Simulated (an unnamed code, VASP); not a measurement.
One calculation of NbTe, two programs

```xyz
4
Lattice="1.7565 2.7702 0.0000 0.0000 0.0000 -4.4476 -5.2694 2.7702 0.0000" Properties=species:S:1:pos:R:3 pbc="T T T"
Nb   -5.2694    2.7702    0.0000
Nb   -1.7565    2.7702    0.0000
Te   -3.5130    2.7702   -2.2238
Te    0.0000    2.7702   -2.2238
```

Alike in both runs: task single point; functional PBE; k mesh 6 × 6 × 4; occupations gaussian, width 0.2 eV; no spin polarisation.

|  | VASP | unnamed code |
| --- | --- | --- |
| version | VASP 6.6.1 | unnamed code |
| potentials or method | VASP PAW PBE potentials, release 64 (Nb_sv, Te), cutoff 520 eV | scalar-relativistic, plane waves, PAW |
| valence electrons in the cell | 38 | 58 |

The unnamed code gave:

* gap on the k mesh at the Fermi level (eV): none
* pressure (GPa): 0.1
* traceless stress, the component that is largest in VASP (GPa): -0.79

**Question.** Which values does VASP return?

**Answer.** gap on the k mesh at the Fermi level (eV): none; pressure (GPa): -0.2; traceless stress, the component that is largest in VASP (GPa): -0.80.

A gap of «none» marks a metal or a gap that the smearing closes. With one functional, cell and mesh, what is left measures potentials, basis and numerics. VASP's potentials hold 38 valence electrons a cell and the unnamed code's 58, so a difference there can come from the potentials and not from the codes.

Neither program's run includes spin-orbit coupling.

Cost of the runs:

|  | VASP | unnamed code |
| --- | --- | --- |
| wall time | not given | 3.4 s |
| run on | 1 core | 1 thread |
| processor | Intel Xeon Platinum 8259CL (Skylake/Cascade Lake) | Intel Xeon 6975P-C (Granite Rapids) |
| launch command | `mpirun -np 1 vasp_std > vasp.out` | `dft run input.yaml --threads 1 --pin off --max-ram 2560MiB --backend cpu --events-out ev --progress --plain --runs-dir out` |

Each time is that of a single run on a shared host, so it is rough. A time includes anything else that the run computed. The unnamed code was a development build.
